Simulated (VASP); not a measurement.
Wanted: the native input for a VASP 6.6.1 run.

| Item | Value |
| --- | --- |
| Task | single point |
| Functional | revPBE |
| Dispersion | D3(BJ) |
| Potentials or basis | VASP PAW PBE potentials, release 64 (Si, C) |
| Cutoff | 520 eV |
| k mesh | 12 × 12 × 1 |
| Occupations | gaussian, width 0.03 eV |
| Spin | no spin polarisation |
| Dipole correction | yes |
| Further INCAR settings | ALGO = Normal; EDIFF = 1e-06; NBANDS = 11; NELMDL = -8 |

The structure of SiC lies in POSCAR:

```
SiC
1.0
    3.0962195087      0.0000000000      0.0000000000
   -1.5481097544      2.6814047503      0.0000000000
    0.0000000000      0.0000000000     23.8000000000
Si C
1 1
Direct
    0.3333333333      0.6666666667      0.2941176471
    0.6666666667      0.3333333333      0.2941176471
```

The input as run:

INCAR

```
SYSTEM = SiC
ALGO     = Normal         ! electronic algorithm
DIPOL    = 0.5 0.5 0.294
EDIFF    = 1E-6           ! SCF threshold, eV
ENCUT    = 520            ! plane-wave cutoff, eV
GGA      = RE             ! functional
GGA_COMPAT= .False.      
IDIPOL   = 3            
ISIF     = 2              ! what is computed and relaxed
ISMEAR   = 0              ! smearing method
IVDW     = 12             ! dispersion correction
LASPH    = .True.         ! aspherical terms in the spheres
LCHARG   = .False.        ! write CHGCAR
LDIPOL   = .True.       
LREAL    = .False.        ! projectors in reciprocal space
LWAVE    = .False.        ! write WAVECAR
NBANDS   = 11             ! bands
NELM     = 120            ! most SCF steps
NELMDL   = -8           
PREC     = Accurate       ! precision mode
SIGMA    = 0.03           ! smearing width, eV
```

KPOINTS

```
k-points
0
Gamma
  12 12 1
  0 0 0
```

Potentials or basis: VASP PAW PBE potentials, release 64 (Si, C).

Command:

```bash
$ cat potpaw_PBE.64/Si/POTCAR potpaw_PBE.64/C/POTCAR > POTCAR
$ mpirun -np 1 vasp_std > vasp.out
```

Results of the run:

* Band gap on the k mesh: 2.57 eV
* Dispersion energy per atom: -0.260 eV

Wall time 39 s on 1 thread of Intel(R) Xeon(R) Platinum 8488C (Sapphire Rapids), with other jobs on the host, peak memory 0.31 GiB.
